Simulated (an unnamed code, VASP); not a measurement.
Te2Mo in VASP and in the unnamed code

```
Te Mo
1.0
     3.49662    0.00000    0.00000
    -1.74831    3.02816    0.00000
     0.00000    0.00000   13.69507
Te Mo
4 2
Direct
  0.33333 0.66667 0.61732
  0.66667 0.33333 0.11732
  0.33333 0.66667 0.88268
  0.66667 0.33333 0.38268
  0.33333 0.66667 0.25000
  0.66667 0.33333 0.75000
```

Alike in both runs: functional PBE; dispersion D3(BJ); k mesh 12 × 12 × 4; occupations gaussian, width 0.02 eV; no spin polarisation.

The unnamed code relaxed the structure, and its values are those at the end. VASP's run is a single point on that final structure, the one shown.

|  | VASP | unnamed code |
| --- | --- | --- |
| version | VASP 6.6.1 | unnamed code |
| potentials or method | VASP PAW PBE potentials, release 64 (Te, Mo_sv) | scalar-relativistic, plane waves, PAW |
| plane-wave cutoff (eV) | 500 | 420 |
| valence electrons in the cell | 52 | 92 |

The unnamed code gave:

- gap on the k mesh at the Fermi level (eV): 0.65
- least direct gap on the mesh (eV): 1.03
- pressure (GPa): 0.0
- rms of the force components (eV/Å): 0.000

Task: Estimate VASP's values.

Result: gap on the k mesh at the Fermi level (eV): 0.64; least direct gap on the mesh (eV): 1.04; pressure (GPa): 0.0; rms of the force components (eV/Å): 0.007.

VASP's potentials hold 52 valence electrons a cell and the unnamed code's 92, so a difference there can come from the potentials and not from the codes. The unnamed code's warnings: relaxed geometry near dispersion switch.

Spin-orbit coupling is off throughout.

How long it took:

|  | VASP | unnamed code |
| --- | --- | --- |
| wall time | not given | 77 s |
| run on | 1 core | 2 threads |
| processor | virtual AMD Turin | AMD EPYC 7R43 (Zen 3) |
| launch command | `mpirun -np 1 vasp_std > vasp.out` | `dft run input.yaml --threads 2 --pin off --max-ram 5120MiB --backend cpu --events-out ev --progress --plain --runs-dir out` |

Each time is that of a single run on a host shared with other jobs, which can slow it. The unnamed code's time covers its whole relaxation, of 7 steps. The unnamed code was a development build.
